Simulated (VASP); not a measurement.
Ta5Si, 6 atoms in the cell. Symmetry: F-43m, No. 216, cubic system. The conventional cell has a = 9.065 Å, b = 9.065 Å, c = 9.065 Å, α = 90.00°, β = 90.00°, γ = 90.00°. Within 5.0 Å of Ta (site symmetry -43m) lie 12 Ta at 3.84 Å and 4 Si at 3.93 Å. Within 3.1 Å of Ta (site symmetry 3m) lie 1 Si at 2.32 Å and 3 Ta at 2.62 Å. Within 3.1 Å of Si (site symmetry -43m) lie 4 Ta at 2.32 Å. The cell was generated, and may not be a known phase.

```yaml
Program: VASP 6.6.1
Task: single point
Functional: PBE
Potentials_or_basis: VASP PAW PBE potentials, release 64 (Ta_pv, Si)
Cutoff: 500 eV
k_mesh: 4 × 4 × 4
Occupations: gaussian, width 0.2 eV
Spin: no spin polarisation
Dipole_correction: no
Further_INCAR_settings: ALGO = Normal; EDIFF = 1e-06; NBANDS = 38
```

Potentials or basis: VASP PAW PBE potentials, release 64 (Ta_pv, Si).

Launch:

```bash
$ cat potpaw_PBE.64/Ta_pv/POTCAR potpaw_PBE.64/Si/POTCAR > POTCAR
$ mpirun -np 1 vasp_std > vasp.out
```

Hardware: 1 thread of Intel(R) Xeon(R) Processor (Emerald Rapids), on a shared host.

Question: How long does it take, and how much memory?

Answer: Wall time 68 s on 1 thread of Intel(R) Xeon(R) Processor (Emerald Rapids) (shared host), peak memory 0.33 GiB. Counts: scf iterations 17, k points 8.
